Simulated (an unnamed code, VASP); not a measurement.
Two plane-wave programs on Al

```
CELL_PARAMETERS angstrom
0.00000 1.99161 1.99161
1.99161 0.00000 1.99161
1.99161 1.99161 0.00000
ATOMIC_POSITIONS crystal
Al 0.00000 0.00000 0.00000
```

Alike in both runs: task single point; functional LDA; k mesh 14 × 14 × 14; occupations fermi-dirac, width 0.01 eV; no spin polarisation.

|  | VASP | unnamed code |
| --- | --- | --- |
| version | VASP 6.6.1 | unnamed code |
| potentials or method | VASP PAW LDA potentials, release 64 (Al), cutoff 520 eV | plane waves (420 eV) with PAW, scalar-relativistic |
| valence electrons in the cell | 3 | 3 |

The unnamed code gave:

```
pressure (GPa) : -0.2
```

Question: What did VASP give for the same quantities?

Answer: Pressure (GPa): -0.1.

LDA's correlation is that of Perdew and Zunger in VASP and of Perdew and Wang (1992) in the unnamed code.

Run times:

- unnamed code: 0.53 s of wall time on 2 threads of an Arm Neoverse V1, started by `dft run input.yaml --threads 2 --pin off --max-ram 5120MiB --backend cpu --events-out ev --progress --plain --runs-dir out`.

Each time is that of a single run on a shared host, so it is rough. A run may also have computed things that aren't shown. The unnamed code was a development build.
